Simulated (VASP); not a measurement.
A run of VASP 6.6.1 is set up as follows.

The input INCAR:

```
SYSTEM = SiW3
PREC = Accurate
ENCUT = 500
EDIFF = 1E-6
ISMEAR = 1
SIGMA = 0.1
LREAL = .FALSE.
LASPH = .TRUE.
NELM = 200
ALGO = Normal
ISIF = 2
LWAVE = .FALSE.
LCHARG = .FALSE.
MAGMOM = 0 0 0 0 0 0 0 0 0 0 0 0
LORBIT = 11
LSORBIT = .TRUE.
GGA_COMPAT = .FALSE.
LORBMOM = .TRUE.
LMAXMIX = 4
GGA = PS
NBANDS = 60
```

KPOINTS

```
Automatic mesh
0
G
  6 6 6
  0 0 0
```

POSCAR

```
SiW3
1.0
   -2.6061700000      2.6061700000      2.6061700000
    2.6061700000     -2.6061700000      2.6061700000
    2.6061700000      2.6061700000     -2.6061700000
Si W
1 3
Direct
    0.0000000000      0.0000000000      0.0000000000
    0.5000000000      0.5000000000      0.0000000000
    0.5000000000      0.0000000000      0.5000000000
    0.0000000000      0.5000000000      0.5000000000
```

Potentials or basis: VASP PAW PBE potentials, release 64 (Si, W_sv).

The run is started by

```bash
$ cat potpaw_PBE.64/Si/POTCAR potpaw_PBE.64/W_sv/POTCAR > POTCAR
$ mpirun -np 1 vasp_ncl > vasp.out
```

Task: Estimate the net moment.

Result: 0.00 μB per cell.

Task: Predict the pressure.

Result: -5.0 GPa.

Moments on the atoms (μB; x, y, z):
```
Si  0.00 0.00 0.00
W   0.00 0.00 0.00
W   0.00 0.00 0.00
W   0.00 0.00 0.00
```

Caveat: the cell stands under tension; the PAW data sets were made with another functional, which shifts forces and pressure a little.

The PBEsol single point with spin-orbit coupling behind this (4 atoms in its input) took 2.8 min of wall time on one MPI rank of Intel Xeon (Emerald Rapids). The host was shared, so the time is rough.
